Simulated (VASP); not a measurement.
# LaHfO (P6mm) in VASP: relaxation of cell and atoms with PBE

Aim: the relaxation of cell and atoms of LaHfO with PBE.

Program: VASP 6.6.1. These are calculated values, not measurements. Logs are shortened: lines on timing, memory, paths and dates and some standing lists are left out, and cuts for length are marked.

## (1) The cell of the first run

Symmetry: P6mm, No. 183, hexagonal system. Conventional cell: a = 3.542 Å, b = 3.542 Å, c = 6.201 Å, α = 90.00°, β = 90.00°, γ = 120.00°. Within 2.2 Å of La (site symmetry 6mm) lie 1 O at 1.62 Å. Hf (site symmetry 6mm) has 1 O at 1.59 Å within 2.1 Å. O (site symmetry 6mm) has 1 Hf at 1.59 Å and 1 La at 1.62 Å within 2.1 Å.

The cell was generated, and may not be a known phase.

## (2) Relaxation of cell and atoms, PBE

The input, INCAR:

```
SYSTEM = LaHfO
  PREC = Accurate
  ENCUT = 600
  EDIFF = 1E-7
  ISMEAR = 0
  SIGMA = 0.2
  LREAL = .False.
  LASPH = .True.
  NELM = 200
  ALGO = Normal
  ISIF = 3
  LWAVE = .False.
  LCHARG = .False.
  GGA = PE
  IBRION = 2
  NSW = 36
  EDIFFG = -0.08
  GGA_COMPAT = .False.
  NELMIN = 4
  LMAXMIX = 6
```

The input, KPOINTS:

```
Automatic mesh
0
Gamma
  6 6 3
  0 0 0
```

The input, POSCAR:

```
LaHfO
1.0
    3.5419045700      0.0000000000      0.0000000000
   -1.7709522900      3.0673793400      0.0000000000
    0.0000000000      0.0000000000      6.2014748500
La Hf O
1 1 1
Direct
    0.0000000000      0.0000000000      0.3326706100
    0.0000000000      0.0000000000      0.8491769300
    0.0000000000      0.0000000000      0.5933471900
```

Potentials or basis: VASP PAW PBE potentials, release 64 (La, Hf_pv, O).

Started as:

```sh
cat potpaw_PBE.64/La/POTCAR potpaw_PBE.64/Hf_pv/POTCAR potpaw_PBE.64/O/POTCAR > POTCAR
mpirun -np 1 vasp_std > vasp.out
```

OUTCAR:

```text
SYSTEM = LaHfO
   PREC = Accurate
   ENCUT = 600
   EDIFF = 1E-7
   ISMEAR = 0
   LREAL = .False.
   LASPH = .True.
   NELM = 200
   ISIF = 3
   GGA = PE
   IBRION = 2
   NSW = 36
   EDIFFG = -0.08
   NELMIN = 4

 ion  position               nearest neighbor table
   1  0.000  0.000  0.333-   3 1.62   2 3.00   2 3.20
   2  0.000  0.000  0.849-   3 1.59   1 3.00   1 3.20
   3  0.000  0.000  0.593-   2 1.59   1 1.62

  LATTYP: Found a hexagonal cell.
 ALAT       =     3.5419045700
 C/A-ratio  =     1.7508870517

  Lattice vectors:

 A1 = (   3.5419045700,   0.0000000000,   0.0000000000)
 A2 = (  -1.7709522900,   3.0673793400,   0.0000000000)
 A3 = (   0.0000000000,   0.0000000000,   6.2014748500)

Analysis of symmetry for initial positions (statically):
=====================================================================
 Subroutine PRICEL returns:
 Original cell was already a primitive cell.

 Routine SETGRP: Setting up the symmetry group for a
 hexagonal supercell.

 Subroutine GETGRP returns: Found 12 space group operations
 (whereof 12 operations were pure point group operations)
 out of a pool of 24 trial point group operations.

The static configuration has the point symmetry C_6v.

Analysis of symmetry for dynamics (positions and initial velocities):
=====================================================================
 Subroutine PRICEL returns:
 Original cell was already a primitive cell.

 Routine SETGRP: Setting up the symmetry group for a
 hexagonal supercell.

 Subroutine GETGRP returns: Found 12 space group operations
 (whereof 12 operations were pure point group operations)
 out of a pool of 24 trial point group operations.

The dynamic configuration has the point symmetry C_6v.

 Subroutine INISYM returns: Found 12 space group operations
 (whereof 12 operations are pure point group operations),
 and found     1 'primitive' translations

----------------------------------------------------------------------------------------

                                     Primitive cell

  volume of cell :      67.3751

  direct lattice vectors                    reciprocal lattice vectors
     3.541904570  0.000000000  0.000000000     0.282333976  0.163005597  0.000000000
    -1.770952290  3.067379340  0.000000000     0.000000000  0.326011194  0.000000000
     0.000000000  0.000000000  6.201474850     0.000000000  0.000000000  0.161251964

  length of vectors
     3.541904570  3.541904576  6.201474850     0.326011194  0.326011194  0.161251964

  position of ions in fractional coordinates (direct lattice)
     0.000000000  0.000000000  0.332670610
     0.000000000  0.000000000  0.849176930
     0.000000000  0.000000000  0.593347190

  ion indices of the primitive-cell ions
   primitive index   ion index
                 1           1
                 2           2
                 3           3

----------------------------------------------------------------------------------------

 KPOINTS: Automatic mesh

Automatic generation of k-mesh.
 Grid dimensions read from file:
 generate k-points for:    6    6    3

 Generating k-lattice:

  Cartesian coordinates                     Fractional coordinates (reciprocal lattice)
     0.047055663  0.027167600  0.000000000     0.166666667  0.000000000  0.000000000
     0.000000000  0.054335199  0.000000000     0.000000000  0.166666667  0.000000000
     0.000000000  0.000000000  0.053750655     0.000000000  0.000000000  0.333333333

  Length of vectors
     0.054335199  0.054335199  0.053750655

  Shift w.r.t. Gamma in fractional coordinates (k-lattice)
     0.000000000  0.000000000  0.000000000

 Subroutine IBZKPT returns following result:
 ===========================================

 Found     14 irreducible k-points:

 Following reciprocal coordinates:
            Coordinates               Weight
  0.000000  0.000000  0.000000      1.000000
  0.166667 -0.000000  0.000000      6.000000
  0.333333 -0.000000  0.000000      6.000000
  0.500000  0.000000  0.000000      3.000000
  0.166667  0.166667  0.000000      6.000000
  0.333333  0.166667  0.000000     12.000000
  0.333333  0.333333  0.000000      2.000000
  0.000000  0.000000  0.333333      2.000000
  0.166667 -0.000000  0.333333     12.000000
  0.333333 -0.000000  0.333333     12.000000
  0.500000  0.000000  0.333333      6.000000
  0.166667  0.166667  0.333333     12.000000
  0.333333  0.166667  0.333333     24.000000
  0.333333  0.333333  0.333333      4.000000
   k-points           NKPTS =     14   k-points in BZ     NKDIM =     14   number of bands    NBANDS=     17
   number of dos      NEDOS =    301   number of ions     NIONS =      3
   total plane-waves  NPLWV =  39200
   dimension x,y,z NGX =    28 NGY =   28 NGZ =   50
   dimension x,y,z NGXF=    56 NGYF=   56 NGZF=  100
   ions per type =               1   1   1
   NGX,Y,Z   is equivalent  to a cutoff of  13.14, 13.14, 13.40 a.u.
   NGXF,Y,Z  is equivalent  to a cutoff of  26.28, 26.28, 26.81 a.u.
 SYSTEM =  LaHfO
   PREC   = accura    normal or accurate (medium, high low for compatibility)
   ISTART =      0    job   : 0-new  1-cont  2-samecut
   ICHARG =      2    charge: 1-file 2-atom 10-const
   ISPIN  =      1    spin polarized calculation?
   LNONCOLLINEAR =      F non collinear calculations
   LSORBIT =      F    spin-orbit coupling
   LASPH  =      T    aspherical Exc in radial PAW
   ENCUT  =  600.0 eV  44.10 Ry    6.64 a.u.   7.07  7.07 12.39*2*pi/ulx,y,z
   NELM   =    200;   NELMIN=  4; NELMDL= -5     # of ELM steps
   EDIFF  = 0.1E-06   stopping-criterion for ELM
   LREAL  =      F    real-space projection
   EDIFFG = -.8E-01   stopping-criterion for IOM
   NSW    =     36    number of steps for IOM
   IBRION =      2    ionic relax: 0-MD 1-quasi-New 2-CG
   NFREE  =      1    steps in history (QN), initial steepest desc. (CG)
   ISIF   =      3    stress and relaxation
   ISYM   =      2    0-nonsym 1-usesym 2-fastsym
   POTIM  = 0.5000    time-step for ionic-motion
   TEBEG  =    0.0;   TEEND  =   0.0 temperature during run
   PSTRESS=    0.0 pullay stress
   NELECT =      27.0000    total number of electrons
   NUPDOWN=      -1.0000    fix difference up-down
   EMIN   =  10.00;   EMAX   =-10.00  energy-range for DOS
   EFERMI =   0.00;   METHOD = LEGACY
   ISMEAR =     0;   SIGMA  =   0.20  broadening in eV -4-tet -1-fermi 0-gaus
   EFERMI_NEDOS =   21; number of points for ismear=-14 and -15
   IALGO  =     38    algorithm
   IMIX   =      4    mixing-type and parameters
     AMIX     =   0.40;   BMIX     =  1.00
     AMIX_MAG =   1.60;   BMIX_MAG =  1.00
  volume/ion in A,a.u.               =      22.46       151.56
  Fermi-wavevector in a.u.,A,eV,Ry     =   1.206970  2.280842 19.820633  1.456775
  Thomas-Fermi vector in A             =   2.342621
   LORBIT       =      0    0 simple, 1 ext, 2 COOP (PROOUT), +10 PAW based schemes
   GGA     = PE    functional components
   LHFCALC =     F    Hartree Fock is set to
   AEXX    =    0.0000 exact exchange contribution
   IVDW    =     0    specifies the selected vdW correction
   LEPSILON=     F    determine dielectric tensor
   LRPA    =     F    only Hartree local field effects (RPA)
 conjugate gradient relaxation of ions
 non-spin polarized calculation
 Gauss-broadening in eV      SIGMA  =   0.20
  energy-cutoff  :      600.00
  volume of cell :       67.38
 maximum number of plane-waves:      2275
   NGX = 15   NGY = 15   NGZ = 25

--------------------------------------- Ionic step        1  -------------------------------------------

 number of electron      27.0000005 magnetization

 Free energy of the ion-electron system (eV)
  ---------------------------------------------------
  ext. energy  EPLUGINS =         0.00000000
  ---------------------------------------------------
  free energy    TOTEN  =       -16.16151601 eV

  energy without entropy =      -16.14011787  energy(sigma->0) =      -16.15081694

------------------------ aborting loop because EDIFF is reached ----------------------------------------

  FORCE on cell =-STRESS in cart. coord.  units (eV):
  Direction    XX          YY          ZZ          XY          YZ          ZX
  --------------------------------------------------------------------------------------
  -------------------------------------------------------------------------------------
  Total       -1.0256603     -1.0256603     72.0012128      0.0000000      0.0000000     -0.0000000
  in kB      -24.3901679    -24.3901680   1712.1864806      0.0000000      0.0000000     -0.0000000
  external PRESSURE =     554.4687149 kB  Pullay stress =       0.0000000 kB
[... 941 lines left out ...]
      1     -26.2077      2.00000
      2     -25.6279      2.00000
      3     -24.5027      2.00000
      4     -24.5027      2.00000
      5     -13.6864      2.00000
      6     -10.4318      2.00000
[... 9 lines left out ...]
     16       8.1273      0.00000
     17       8.1273      0.00000

[... ionic steps 4 to 21 ...]

--------------------------------------- Ionic step       22  -------------------------------------------

 number of electron      26.9999997 magnetization

------------------------ aborting loop because EDIFF is reached ----------------------------------------

  FORCE on cell =-STRESS in cart. coord.  units (eV):
  Direction    XX          YY          ZZ          XY          YZ          ZX
  --------------------------------------------------------------------------------------
  -------------------------------------------------------------------------------------
  Total       -0.0893568     -0.0893568      0.3848086      0.0000000      0.0000000      0.0000000
  in kB       -1.9699439     -1.9699439      8.4834212      0.0000000      0.0000000      0.0000000
  external PRESSURE =       1.5145111 kB  Pullay stress =       0.0000000 kB
[... 59 lines left out ...]
  energy  without entropy=      -23.0208410393  energy(sigma->0) =      -23.04848105

--------------------------------------- Ionic step       24  -------------------------------------------

 number of electron      26.9999996 magnetization

 Free energy of the ion-electron system (eV)
  ---------------------------------------------------
  ext. energy  EPLUGINS =         0.00000000
  ---------------------------------------------------
  free energy    TOTEN  =       -23.07749284 eV

  energy without entropy =      -23.02236835  energy(sigma->0) =      -23.04993060

 E-fermi :   5.4855     XC(G=0):  -9.7626

 val. band max:        5.4448651228   @ k =   0.1667   0.1667   0.3333
 cond. band min:       5.5438394533   @ k =   0.1667  -0.0000   0.0000
 fundamental gap:      0.0989743305
 Fermi energy:         5.4855126001

 k-point     1 :       0.0000    0.0000    0.0000
  band No.  band energies     occupation
      1     -27.2644      2.00000
      2     -26.1240      2.00000
      3     -25.4852      2.00000
      4     -25.4852      2.00000
      5     -13.7414      2.00000
      6     -10.4750      2.00000
[... 299 lines left out ...]
  FREE ENERGIE OF THE ION-ELECTRON SYSTEM (eV)
  ---------------------------------------------------
  free  energy   TOTEN  =       -23.0774928440 eV

  energy  without entropy=      -23.0223683464  energy(sigma->0) =      -23.04993060

 reached required accuracy - stopping structural energy minimisation
```

Run time: 13 min. Hardware: 1 thread of Intel Xeon (Emerald Rapids), shared host; peak memory 0.23 GiB.

Results:

```
Free energy                           : -23.0775 eV
Relaxed volume                        : 24.51 Å³/atom
Relaxed cell                          : a = 3.409 Å, b = 3.409 Å, c = 7.304 Å, α = 90.00°, β = 90.00°, γ = 120.00°
Space group after relaxing (to 0.1 Å) : P6mm (No. 183)
Pressure after relaxing               : -0.1 GPa
Largest force after relaxing          : 0.058 eV/Å
Band gap on the k mesh                : zero (an odd number of electrons rules out a gap without spin polarisation)
```

Forces in eV/Å, atoms in the order of the input:
```
La   0.000  0.000  0.058
Hf   0.000  0.000  0.001
O    0.000  0.000 -0.058
```

Final structure:
```
La Hf O
1.0
     3.40928    0.00000    0.00000
    -1.70464    2.95252    0.00000
     0.00000    0.00000    7.30382
La Hf O
1 1 1
Direct
  0.00000 0.00000 0.30552
  0.00000 0.00000 0.86161
  0.00000 0.00000 0.60807
```

Levels at points of the mesh, in eV from the Fermi level:
```csv
k point,band 10,band 11,band 12,band 13,band 14,band 15,band 16,band 17
"(0.00, 0.00, 0.00)",-4.42,-3.52,-3.52,-1.42,-0.14,1.37,1.37,1.51
"(0.50, 0.00, 0.00)",-4.57,-3.84,-1.93,-1.13,-0.86,1.48,1.60,1.95
```

Caveat: a cell axis changed by over 15 % at a fixed basis, so the end point is rough; spin-orbit coupling is left out, which moves the levels of the heavy elements; the relaxation stopped at a loose force limit of 0.08 eV/Å, so its end isn't a converged minimum.

The gap in the log of VASP goes by the Fermi energy; the results here count the filled bands.